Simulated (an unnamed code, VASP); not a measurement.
## One calculation of Cu, two programs

Contents of INCAR:

```
  PREC = Accurate
  ENCUT = 520
  EDIFF = 1E-6
  ISMEAR = 0
  SIGMA = 0.15
  LREAL = False
  LASPH = True
  NELM = 60
  ALGO = Fast
  ISIF = 2
  LWAVE = False
  LCHARG = False
  GGA = PE
  NBANDS = 54
  KPAR = 4
```

The input KPOINTS:

```
Automatic mesh
0
Gamma
  21 20 5
```

File POSCAR:

```
Cu
1.0
    0.0000000000      0.0000000000     -2.7591133678
   -2.9510604865      0.0000000000      0.0000000000
    0.0000000000     11.8042419459      0.0000000000
Cu
8
Direct
    0.5000000000      0.5000000000      0.1250000000
    0.0000000000      0.0000000000      0.0000000000
    0.5000000000      0.5000000000      0.3750000000
    0.0000000000      0.0000000000      0.2500000000
    0.5000000000      0.5000000000      0.6250000000
    0.0000000000      0.0000000000      0.5000000000
    0.5000000000      0.5000000000      0.8750000000
    0.0000000000      0.0000000000      0.7500000000
```

Input for the unnamed code:

```yaml
crystal:
  lattice:
    - [0.0, 0.0, -2.7591133678]
    - [-2.9510604865, 0.0, 0.0]
    - [0.0, 11.8042419459, 0.0]
  atoms:
    - { symbol: Cu, position: [0.5, 0.5, 0.125] }
    - { symbol: Cu, position: [0.0, 0.0, 0.0] }
    - { symbol: Cu, position: [0.5, 0.5, 0.375] }
    - { symbol: Cu, position: [0.0, 0.0, 0.25] }
    - { symbol: Cu, position: [0.5, 0.5, 0.625] }
    - { symbol: Cu, position: [0.0, 0.0, 0.5] }
    - { symbol: Cu, position: [0.5, 0.5, 0.875] }
    - { symbol: Cu, position: [0.0, 0.0, 0.75] }
basis:
  ecutwfc: 420
kpoints:
  mp_grid: { grid: [21, 20, 5] }
hamiltonian:
  xc: pbe
scf:
  occupations: { method: gaussian, width: 0.15 }
output:
  forces: true
  stress: true
  eigenvalues: true
```

Alike in both runs: task single point; functional PBE; k mesh 21 × 20 × 5; occupations gaussian, width 0.15 eV; no spin polarisation.

|  | VASP | unnamed code |
| --- | --- | --- |
| version | VASP 6.6.1 | unnamed code |
| potentials or method | VASP PAW PBE potentials, release 64 (Cu) | scalar-relativistic, plane waves, PAW |
| plane-wave cutoff (eV) | 520 | 420 |
| valence electrons in the cell | 88 | 152 |

|  | VASP | unnamed code | unnamed code less VASP |
| --- | --- | --- | --- |
| gap on the k mesh at the Fermi level (eV) | none | none | - |
| pressure (GPa) | 0.6 | 0.0 | -0.60 |
| traceless stress, the component that is largest in VASP (GPa) | -0.04 | -0.06 | -0.021 |

A gap of «none» marks a metal or a gap that the smearing closes. VASP's potentials hold 88 valence electrons a cell and the unnamed code's 152, so a difference there can come from the potentials and not from the codes.

Cost of the runs:

- unnamed code: 19 s of wall time on 2 threads of an AMD EPYC 9R45 (Zen 5), started by `dft run input.yaml --threads 2 --pin off --max-ram 5120MiB --backend cpu --events-out ev --progress --plain --runs-dir out`.

Each run was timed once on a shared host, so it is rough. A run may also have computed things that aren't shown. The unnamed code was a development build. These times show the scale of the cost.
